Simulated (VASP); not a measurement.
Here is a VASP 6.6.1 calculation.

INCAR

```
ALGO = Normal
DIPOL = 0.5 0.5 0.607
EDIFF = 1E-6
ENCUT = 420
GGA = PE
GGA_COMPAT = False
IDIPOL = 3
ISIF = 2
ISMEAR = 0
IVDW = 12
LASPH = True
LCHARG = False
LDIPOL = True
LREAL = False
LWAVE = False
NBANDS = 11
NELM = 120
NELMDL = -8
PREC = Accurate
SIGMA = 0.1
```

File KPOINTS:

```
k-points
0
Gamma
  4 3 1
```

Contents of POSCAR:

```
BH3
1.0
    5.6653313024      0.0000000000      0.0000000000
    0.0000000000      5.8038113753      0.0000000000
    0.0000000000      0.0000000000     25.6218561048
B H
1 3
Direct
    0.2499179881      0.5000085321      0.5987459862
    0.2499984592      0.5002665451      0.6456508890
    0.5011128260      0.4999904927      0.5916697500
   -0.0013724779      0.5000020772      0.5916534213
```

Potentials or basis: VASP PAW PBE potentials, release 64 (B, H).

Launch:

```bash
$ cat potpaw_PBE.64/B/POTCAR potpaw_PBE.64/H/POTCAR > POTCAR
$ mpirun -np 1 vasp_std > vasp.out
```

Task: Estimate the largest force.

Result: 3.266 eV/Å.

Task: What does it give for the dispersion energy per atom?

Result: -0.010 eV.

Forces in eV/Å, atoms in the order of the input:
```
B   -0.002  0.003  1.481
H   -0.003  0.000  0.322
H   -3.135 -0.002 -0.903
H    3.140 -0.002 -0.899
```

The PBE+D3(BJ) single point behind this (4 atoms in its input) took 2.2 min (wall time) on one MPI rank of Intel Xeon 8481C. The host was shared with other jobs, which can slow a run.
